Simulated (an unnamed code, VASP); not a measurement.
**SnO2 in VASP and in the unnamed code**

File INCAR:

```
SYSTEM = SnO2
  ALGO = Normal
  EDIFF = 1E-6
  ENCUT = 520
  GGA = PE
  ISIF = 2
  ISMEAR = 0
  LASPH = .TRUE.
  LCHARG = .FALSE.
  LREAL = .FALSE.
  LWAVE = .FALSE.
  NBANDS = 35
  NELM = 80
  PREC = Accurate
  SIGMA = 0.05
```

The input KPOINTS:

```
k-points
0
G
  6 6 8
  0 0 0
```

POSCAR

```
SnO2
1.0
    4.8265176357      0.0000000000      0.0000000000
    0.0000000000      4.8283676035      0.0000000000
    0.0000000000      0.0000000000      3.2381666599
Sn O
2 4
Direct
    0.5000000000      0.5155332001      0.5000000000
    0.0000000000      0.0000000000      0.0000000000
    0.3064962475      0.3066616298      0.0000000000
    0.8064962475      0.1933383702      0.5000000000
    0.1935037525      0.8066616298      0.5000000000
    0.6935037525      0.6933383702      0.0000000000
```

Input for the unnamed code:

```yaml
crystal:
  lattice:
    - [4.8265176357, 0.0, 0.0]
    - [0.0, 4.8283676035, 0.0]
    - [0.0, 0.0, 3.2381666599]
  atoms:
    - { symbol: Sn, position: [0.5, 0.5155332001, 0.5] }
    - { symbol: Sn, position: [0.0, 0.0, 0.0] }
    - { symbol: O, position: [0.3064962475, 0.3066616298, 0.0] }
    - { symbol: O, position: [0.8064962475, 0.1933383702, 0.5] }
    - { symbol: O, position: [0.1935037525, 0.8066616298, 0.5] }
    - { symbol: O, position: [0.6935037525, 0.6933383702, 0.0] }
basis:
  ecutwfc: 420
kpoints:
  mp_grid: { grid: [6, 6, 8] }
hamiltonian:
  xc: pbe
scf:
  occupations: { method: gaussian, width: 0.05 }
output:
  forces: true
  stress: true
  eigenvalues: true
  write_density: true
  write_potential: true
  elf: true
  volumetric_format: npy
```

Alike in both runs: task single point; functional PBE; k mesh 6 × 6 × 8; occupations gaussian, width 0.05 eV; no spin polarisation.

|  | VASP | unnamed code |
| --- | --- | --- |
| version | VASP 6.6.1 | unnamed code |
| potentials or method | VASP PAW PBE potentials, release 64 (Sn_d, O) | scalar-relativistic, plane waves, PAW |
| plane-wave cutoff (eV) | 520 | 420 |
| valence electrons in the cell | 52 | 52 |

VASP gave:

* gap on the k mesh at the Fermi level (eV): 0.61
* least direct gap on the mesh (eV): 0.61
* pressure (GPa): 0.9
* traceless stress, the component that is largest in VASP (GPa): -0.41
* rms of the force components (eV/Å): 0.440

Estimate the unnamed code's values.

gap on the k mesh at the Fermi level (eV): 0.63; least direct gap on the mesh (eV): 0.63; pressure (GPa): 0.3; traceless stress, the component that is largest in VASP (GPa): -0.30; rms of the force components (eV/Å): 0.434.

Atom by atom the forces differ by 0.011 eV/Å (rms over components). With one functional, cell and mesh, what is left measures potentials, basis and numerics.

Run times:

|  | VASP | unnamed code |
| --- | --- | --- |
| wall time | not given | 30 s |
| run on | 1 core | 1 thread |
| processor | Intel Xeon Platinum 8488C (Sapphire Rapids) | Arm Neoverse V2 |
| launch command | `mpirun -np 1 vasp_std > vasp.out` | `dft run input.yaml --threads 1 --pin off --max-ram 2560MiB --backend cpu --events-out ev --progress --plain --runs-dir out` |

Each run was timed once on a host shared with other jobs, which can slow it. A time includes anything else that the run computed. The unnamed code was a development build.
